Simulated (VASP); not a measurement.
# Pb (Fm-3m) in VASP: further runs

Pb is run at these levels: LDA; tasks: single point.

All numbers are computed with VASP 6.6.1; they aren't measurements. Logs are shortened: lines on timing, memory, paths and dates and some standing lists are left out, and cuts for length are marked.

## (1) The cell of the first run

It takes space group Fm-3m (No. 225, cubic). Conventional cell: a = 4.482 Å, b = 4.482 Å, c = 4.482 Å, α = 90.00°, β = 90.00°, γ = 90.00°. Pb (site symmetry m-3m) has 12 Pb at 3.17 Å within 4.2 Å.

## (2) Single point, LDA

The input, INCAR:

```
PREC = Accurate ; ENCUT = 500
EDIFF = 1E-6 ; ISMEAR = 0
SIGMA = 0.1 ; LREAL = False
LASPH = True ; NELM = 120
ALGO = Normal ; ISIF = 2
LWAVE = False ; LCHARG = False
NBANDS = 13 ; GGA_COMPAT = False
```

The input, KPOINTS:

```
Automatic mesh
0
Gamma
  16 16 16
```

The input, POSCAR:

```
Pb
1.0
    0.0000000000      2.2409851688      2.2409851688
    2.2409851688      0.0000000000      2.2409851688
    2.2409851688      2.2409851688      0.0000000000
Pb
1
Direct
    0.0000000000      0.0000000000      0.0000000000
```

Potentials or basis: VASP PAW LDA potentials, release 64 (Pb_d).

Launch:

```console
> cat potpaw_LDA.64/Pb_d/POTCAR > POTCAR
> mpirun -np 1 vasp_std > vasp.out
```

OUTCAR:

```text
PREC = Accurate
   ENCUT = 500
   EDIFF = 1E-6
   ISMEAR = 0
   LREAL = False
   LASPH = True
   NELM = 120
   ISIF = 2

 ion  position               nearest neighbor table
   1  0.000  0.000  0.000-

  LATTYP: Found a face centered cubic cell.
 ALAT       =     4.4819703376

  Lattice vectors:

 A1 = (   0.0000000000,   2.2409851688,   2.2409851688)
 A2 = (   2.2409851688,   0.0000000000,   2.2409851688)
 A3 = (   2.2409851688,   2.2409851688,   0.0000000000)

Analysis of symmetry for initial positions (statically):
=====================================================================
 Subroutine PRICEL returns:
 Original cell was already a primitive cell.

 Routine SETGRP: Setting up the symmetry group for a
 face centered cubic supercell.

 Subroutine GETGRP returns: Found 48 space group operations
 (whereof 48 operations were pure point group operations)
 out of a pool of 48 trial point group operations.

The static configuration has the point symmetry O_h .

Analysis of symmetry for dynamics (positions and initial velocities):
=====================================================================
 Subroutine PRICEL returns:
 Original cell was already a primitive cell.

 Routine SETGRP: Setting up the symmetry group for a
 face centered cubic supercell.

 Subroutine GETGRP returns: Found 48 space group operations
 (whereof 48 operations were pure point group operations)
 out of a pool of 48 trial point group operations.

The dynamic configuration has the point symmetry O_h .

 Subroutine INISYM returns: Found 48 space group operations
 (whereof 48 operations are pure point group operations),
 and found     1 'primitive' translations

----------------------------------------------------------------------------------------

                                     Primitive cell

  volume of cell :      22.5085

  direct lattice vectors                    reciprocal lattice vectors
     0.000000000  2.240985169  2.240985169    -0.223116158  0.223116158  0.223116158
     2.240985169  0.000000000  2.240985169     0.223116158 -0.223116158  0.223116158
     2.240985169  2.240985169  0.000000000     0.223116158  0.223116158 -0.223116158

  length of vectors
     3.169231619  3.169231619  3.169231619     0.386448521  0.386448521  0.386448521

  position of ions in fractional coordinates (direct lattice)
     0.000000000  0.000000000  0.000000000

  ion indices of the primitive-cell ions
   primitive index   ion index
                 1           1

----------------------------------------------------------------------------------------

 KPOINTS: Automatic mesh

Automatic generation of k-mesh.
 Grid dimensions read from file:
 generate k-points for:   16   16   16

 Generating k-lattice:

  Cartesian coordinates                     Fractional coordinates (reciprocal lattice)
    -0.013944760  0.013944760  0.013944760     0.062500000  0.000000000  0.000000000
     0.013944760 -0.013944760  0.013944760     0.000000000  0.062500000  0.000000000
     0.013944760  0.013944760 -0.013944760     0.000000000  0.000000000  0.062500000

  Length of vectors
     0.024153033  0.024153033  0.024153033

  Shift w.r.t. Gamma in fractional coordinates (k-lattice)
     0.000000000  0.000000000  0.000000000

 Subroutine IBZKPT returns following result:
 ===========================================

 Found    145 irreducible k-points:

 Following reciprocal coordinates:
            Coordinates               Weight
  0.000000  0.000000  0.000000      1.000000
  0.062500  0.000000  0.000000      8.000000
  0.125000  0.000000  0.000000      8.000000
  0.187500  0.000000  0.000000      8.000000
  0.250000  0.000000  0.000000      8.000000
  0.312500  0.000000  0.000000      8.000000
[... 16 lines left out ...]
 -0.125000  0.062500  0.000000     24.000000
 -0.062500  0.062500  0.000000     12.000000
 [... further k-points ...]
   k-points           NKPTS =    145   k-points in BZ     NKDIM =    145   number of bands    NBANDS=     13
   number of dos      NEDOS =    301   number of ions     NIONS =      1
   total plane-waves  NPLWV =  13824
   dimension x,y,z NGX =    24 NGY =   24 NGZ =   24
   dimension x,y,z NGXF=    48 NGYF=   48 NGZF=   48
   ions per type =               1
   NGX,Y,Z   is equivalent  to a cutoff of  12.59, 12.59, 12.59 a.u.
   NGXF,Y,Z  is equivalent  to a cutoff of  25.18, 25.18, 25.18 a.u.
 SYSTEM =  unknown system
   PREC   = accura    normal or accurate (medium, high low for compatibility)
   ISTART =      0    job   : 0-new  1-cont  2-samecut
   ICHARG =      2    charge: 1-file 2-atom 10-const
   ISPIN  =      1    spin polarized calculation?
   LNONCOLLINEAR =      F non collinear calculations
   LSORBIT =      F    spin-orbit coupling
   LASPH  =      T    aspherical Exc in radial PAW
   ENCUT  =  500.0 eV  36.75 Ry    6.06 a.u.   5.78  5.78  5.78*2*pi/ulx,y,z
   NELM   =    120;   NELMIN=  2; NELMDL= -5     # of ELM steps
   EDIFF  = 0.1E-05   stopping-criterion for ELM
   LREAL  =      F    real-space projection
   EDIFFG = 0.1E-04   stopping-criterion for IOM
   NSW    =      0    number of steps for IOM
   IBRION =     -1    ionic relax: 0-MD 1-quasi-New 2-CG
   NFREE  =      0    steps in history (QN), initial steepest desc. (CG)
   ISIF   =      2    stress and relaxation
   ISYM   =      2    0-nonsym 1-usesym 2-fastsym
   POTIM  = 0.5000    time-step for ionic-motion
   TEBEG  =    0.0;   TEEND  =   0.0 temperature during run
   PSTRESS=    0.0 pullay stress
   NELECT =      14.0000    total number of electrons
   NUPDOWN=      -1.0000    fix difference up-down
   EMIN   =  10.00;   EMAX   =-10.00  energy-range for DOS
   EFERMI =   0.00;   METHOD = LEGACY
   ISMEAR =     0;   SIGMA  =   0.10  broadening in eV -4-tet -1-fermi 0-gaus
   EFERMI_NEDOS =   21; number of points for ismear=-14 and -15
   IALGO  =     38    algorithm
   IMIX   =      4    mixing-type and parameters
     AMIX     =   0.40;   BMIX     =  1.00
     AMIX_MAG =   1.60;   BMIX_MAG =  1.00
  volume/ion in A,a.u.               =      22.51       151.89
  Fermi-wavevector in a.u.,A,eV,Ry     =   1.397447  2.640791 26.570229  1.952857
  Thomas-Fermi vector in A             =   2.520702
   LORBIT       =      0    0 simple, 1 ext, 2 COOP (PROOUT), +10 PAW based schemes
   GGA     = CA    functional components
   LHFCALC =     F    Hartree Fock is set to
   AEXX    =    0.0000 exact exchange contribution
   IVDW    =     0    specifies the selected vdW correction
   LEPSILON=     F    determine dielectric tensor
   LRPA    =     F    only Hartree local field effects (RPA)
 non-spin polarized calculation
 Gauss-broadening in eV      SIGMA  =   0.10
  energy-cutoff  :      500.00
  volume of cell :       22.51
 maximum number of plane-waves:       588
   NGX = 11   NGY = 11   NGZ = 11

 number of electron      14.0000001 magnetization

 Free energy of the ion-electron system (eV)
  ---------------------------------------------------
  ext. energy  EPLUGINS =         0.00000000
  ---------------------------------------------------
  free energy    TOTEN  =        -3.84678081 eV

  energy without entropy =       -3.84323504  energy(sigma->0) =       -3.84500793

 E-fermi :  11.1306     XC(G=0): -11.9622

 val. band max:       11.1245755443   @ k =   0.3750   0.1875   0.0625
 cond. band min:      11.1446998438   @ k =  -0.3750   0.2500   0.0000
 fundamental gap:      0.0201242994
 Fermi energy:        11.1306399467

 k-point     1 :       0.0000    0.0000    0.0000
  band No.  band energies     occupation
      1      -6.5154      2.00000
      2      -6.5154      2.00000
      3      -6.5154      2.00000
      4      -6.1755      2.00000
      5      -6.1755      2.00000
      6      -3.2841      2.00000
      7      20.6917      0.00000
      8      20.7364      0.00000
      9      20.7364      0.00000
     10      20.7364      0.00000
     11      25.9799      0.00000
     12      25.9799      0.00000
     13      26.0057      0.00000

 k-point     2 :       0.0625    0.0000    0.0000
  band No.  band energies     occupation
      1      -6.5182      2.00000
      2      -6.5023      2.00000
      3      -6.5023      2.00000
      4      -6.1774      2.00000
      5      -6.1774      2.00000
      6      -3.1835      2.00000
      7      19.4944      0.00000
      8      20.6353      0.00000
      9      20.6353      0.00000
     10      20.7256      0.00000
     11      25.8988      0.00000
     12      26.1008      0.00000
     13      26.1008      0.00000

 k-point     3 :       0.1250    0.0000    0.0000
  band No.  band energies     occupation
      1      -6.5291      2.00000
      2      -6.4699      2.00000
      3      -6.4699      2.00000
      4      -6.1775      2.00000
      5      -6.1775      2.00000
      6      -2.8776      2.00000
      7      17.1674      0.00000
      8      20.3537      0.00000
      9      20.3537      0.00000
     10      20.7907      0.00000
     11      25.3761      0.00000
     12      26.2121      0.00000
     13      26.2121      0.00000
[... 305 lines left out ...]
 k-point    23 :      -0.1250    0.0625    0.0000
  band No.  band energies     occupation
      1      -6.5394      2.00000
      2      -6.4498      2.00000
      3      -6.4431      2.00000
      4      -6.2070      2.00000
      5      -6.1467      2.00000
      6      -2.6369      2.00000
      7      16.3619      0.00000
      8      18.4180      0.00000
      9      21.0717      0.00000
     10      21.3257      0.00000
     11      24.3897      0.00000
     12      25.5289      0.00000
     13      26.2624      0.00000

 k-point    24 :      -0.0625    0.0625    0.0000
  band No.  band energies     occupation
      1      -6.5272      2.00000
      2      -6.4861      2.00000
      3      -6.4741      2.00000
      4      -6.1942      2.00000
      5      -6.1652      2.00000
      6      -3.0144      2.00000
      7      18.5896      0.00000
      8      19.1567      0.00000
      9      21.0087      0.00000
     10      21.0362      0.00000
     11      25.2498      0.00000
     12      26.0029      0.00000
     13      26.4441      0.00000

 [... further k-points ...]

------------------------ aborting loop because EDIFF is reached ----------------------------------------

  FORCE on cell =-STRESS in cart. coord.  units (eV):
  Direction    XX          YY          ZZ          XY          YZ          ZX
  --------------------------------------------------------------------------------------
  -------------------------------------------------------------------------------------
  Total        3.5560254      3.5560254      3.5560254      0.0000000     -0.0000000      0.0000000
  in kB      253.1211836    253.1211836    253.1211836      0.0000000     -0.0000000      0.0000000
  external PRESSURE =     253.1211836 kB  Pullay stress =       0.0000000 kB

 VOLUME and BASIS-vectors are now :
 -----------------------------------------------------------------------------
  energy-cutoff  :      500.00
  volume of cell :       22.51
      direct lattice vectors                 reciprocal lattice vectors
     0.000000000  2.240985169  2.240985169    -0.223116158  0.223116158  0.223116158
     2.240985169  0.000000000  2.240985169     0.223116158 -0.223116158  0.223116158
     2.240985169  2.240985169  0.000000000     0.223116158  0.223116158 -0.223116158

 POSITION                                       TOTAL-FORCE (eV/Angst)
 -----------------------------------------------------------------------------------
      0.00000      0.00000      0.00000         0.000000      0.000000      0.000000
 -----------------------------------------------------------------------------------
    total drift:                               -0.000000      0.000000     -0.000000

  FREE ENERGIE OF THE ION-ELECTRON SYSTEM (eV)
  ---------------------------------------------------
  free  energy   TOTEN  =        -3.8467808125 eV

  energy  without entropy=       -3.8432350380  energy(sigma->0) =       -3.84500793
```

It took 11 s on 1 thread of Intel Xeon 8481C, shared host; peak memory 0.16 GiB.

What came out:

```
Free energy            : -3.8468 eV
Pressure               : 25.3 GPa
Band gap on the k mesh : zero (bands 7 and 8 overlap by 12.03 eV)
```

Caveat: the cell stands under pressure; spin-orbit coupling is left out, which moves the levels of the heavy elements.

## (3) Single point, LDA

This run uses another cell than the first one, of 29.03 Å³/atom.

The input, INCAR:

```
PREC = Accurate
ENCUT = 500
EDIFF = 1E-6
ISMEAR = 0
SIGMA = 0.1
LREAL = F
LASPH = T
NELM = 120
ALGO = Normal
ISIF = 2
LWAVE = F
LCHARG = F
GGA = CA
NBANDS = 13
GGA_COMPAT = F
```

KPOINTS is that of step 2.

The input, POSCAR:

```
Pb
1.0
    0.0000000000      2.4392494610      2.4392494610
    2.4392494610      0.0000000000      2.4392494610
    2.4392494610      2.4392494610      0.0000000000
Pb
1
Direct
    0.0000000000      0.0000000000      0.0000000000
```

Potentials or basis: VASP PAW LDA potentials, release 64 (Pb_d).

Launch:

```console
> cat potpaw_LDA.64/Pb_d/POTCAR > POTCAR
> mpirun -np 1 vasp_std > vasp.out
```

It took 21 s on 1 thread of Intel Xeon 8481C, shared host; peak memory 0.17 GiB.

The run converged. Its results:

```
Free energy            : -4.2573 eV
Pressure               : 0.1 GPa
Band gap on the k mesh : zero (bands 7 and 8 overlap by 9.48 eV)
```

Levels at points of the mesh, in eV from the Fermi level:
| k point | band 3 | band 4 | band 5 | band 6 | band 7 | band 8 | band 9 | band 10 | band 11 | band 12 |
| --- | --- | --- | --- | --- | --- | --- | --- | --- | --- | --- |
| (0.00, 0.00, 0.00) | -17.10 | -16.94 | -16.94 | -12.13 | 7.64 | 7.64 | 7.64 | 9.79 | 11.97 | 12.79 |
| (0.50, 0.00, 0.00) | -17.09 | -16.78 | -16.78 | -8.25 | -4.48 | 5.71 | 5.71 | 9.27 | 9.90 | 11.46 |
| (0.50, 0.50, 0.00) | -16.80 | -16.74 | -16.74 | -6.73 | -3.51 | 2.01 | 2.01 | 5.55 | 6.81 | 18.39 |

Caveat: spin-orbit coupling is left out, which moves the levels of the heavy elements.

## (4) Single point, LDA

This run uses another cell than the first one, of 30.32 Å³/atom.

The input, INCAR:

```
PREC     = Accurate       # precision mode
ENCUT    = 500            # plane-wave cutoff, eV
EDIFF    = 1E-6           # SCF threshold, eV
ISMEAR   = 0              # smearing method
SIGMA    = 0.1            # smearing width, eV
LREAL    = F              # projectors in reciprocal space
LASPH    = T              # aspherical terms in the spheres
NELM     = 120            # most SCF steps
ALGO     = Normal         # electronic algorithm
ISIF     = 2              # what is computed and relaxed
LWAVE    = F              # write WAVECAR
LCHARG   = F              # write CHGCAR
GGA      = CA             # functional
NBANDS   = 13             # bands
GGA_COMPAT= F
```

The input, KPOINTS:

```
Automatic mesh
0
Gamma
  6 6 6
```

The input, POSCAR:

```
Pb
1.0
    0.0000000000      2.4750200000      2.4750200000
    2.4750200000      0.0000000000      2.4750200000
    2.4750200000      2.4750200000      0.0000000000
Pb
1
Direct
    0.0000000000      0.0000000000      0.0000000000
```

Launch:

```console
> cat potpaw_LDA.64/Pb_d/POTCAR > POTCAR
> mpirun -np 1 vasp_std > vasp.out
```

Run time: 4.9 s. Hardware: 1 thread of Intel Xeon 8481C, shared host; peak memory 0.14 GiB.

It converged, with:

```yaml
Free_energy: -4.1487 eV
Pressure: -1.1 GPa
Band_gap_on_the_k_mesh: zero (bands 7 and 8 overlap by 8.89 eV)
```

Levels at points of the mesh, in eV from the Fermi level:
| k point | band 4 | band 5 | band 6 | band 7 | band 8 | band 9 | band 10 | band 11 |
| --- | --- | --- | --- | --- | --- | --- | --- | --- |
| (0.00, 0.00, 0.00) | -16.97 | -16.97 | -11.89 | 7.23 | 7.23 | 7.23 | 9.71 | 11.34 |
| (0.50, 0.00, 0.00) | -16.84 | -16.84 | -8.27 | -4.32 | 5.40 | 5.40 | 9.18 | 9.43 |
| (0.50, 0.50, 0.00) | -16.80 | -16.80 | -6.86 | -3.40 | 1.89 | 1.89 | 5.34 | 6.60 |

Caveat: the k points lie up to 0.37 Å⁻¹ apart, too coarse for converged energies and pressures of a metal; spin-orbit coupling is left out, which moves the levels of the heavy elements.

## (5) Summary

```csv
cell,k mesh,gap on the mesh (eV),pressure (GPa)
"a = 3.169 Å, angles 60.0°, 1 atom",16 × 16 × 16,none,25.3
"a = 3.450 Å, angles 60.0°, 1 atom",16 × 16 × 16,none,0.1
"a = 3.500 Å, angles 60.0°, 1 atom",6 × 6 × 6,none,-1.1
```

Alike in all rows: task single point; level LDA; potentials or basis VASP PAW LDA potentials, release 64 (Pb_d); no spin polarisation; cutoff (eV) 500; smearing gaussian 0.1 eV.

Caveats: some runs use coarse meshes; spin-orbit coupling is left out, which moves the levels of the heavy elements; the cell stands under pressure (at least some runs).

Total energies depend on the potentials used, so only differences within one code and one set of settings carry meaning.

The gap in the log of VASP goes by the Fermi energy; the results here count the filled bands.